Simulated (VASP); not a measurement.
A run of VASP 6.6.1 is set up as follows.

File INCAR:

```
PREC = Accurate
ENCUT = 600
EDIFF = 1E-6
ISMEAR = 0
SIGMA = 0.1
LREAL = False
LASPH = True
NELM = 200
ALGO = Normal
ISIF = 2
LWAVE = False
LCHARG = False
ISPIN = 2
MAGMOM = 1.68 1.68
LORBIT = 11
LMAXMIX = 4
NBANDS = 20
GGA_COMPAT = False
```

KPOINTS

```
Automatic mesh
0
Gamma
  9 9 6
```

POSCAR

```
Co
1.0
    2.4250364424      0.0000000000      0.0000000000
   -1.2125182212      2.1001431642      0.0000000000
    0.0000000000      0.0000000000      3.9176048431
Co
2
Direct
    0.3333333333      0.6666666667      0.2500000000
    0.6666666667      0.3333333333      0.7500000000
```

Potentials or basis: VASP PAW LDA potentials, release 64 (Co).

Command:

```sh
$ cat potpaw_LDA.64/Co/POTCAR > POTCAR
$ mpirun -np 1 vasp_std > vasp.out
```

Task: What does it give for the net moment?

Result: 2.97 μB per cell.

Task: Predict the site moments.

Result: Co +1.48 μB.

Stress tensor (GPa, compression positive):
```
-0.29  0.00  0.00
 0.00 -0.29  0.00
 0.00  0.00 -0.61
```

Run time: the LDA single point behind this (2 atoms in its input) took 43 s of wall time on one MPI rank of Intel Xeon (Emerald Rapids). The host was shared with other jobs, which can slow a run.
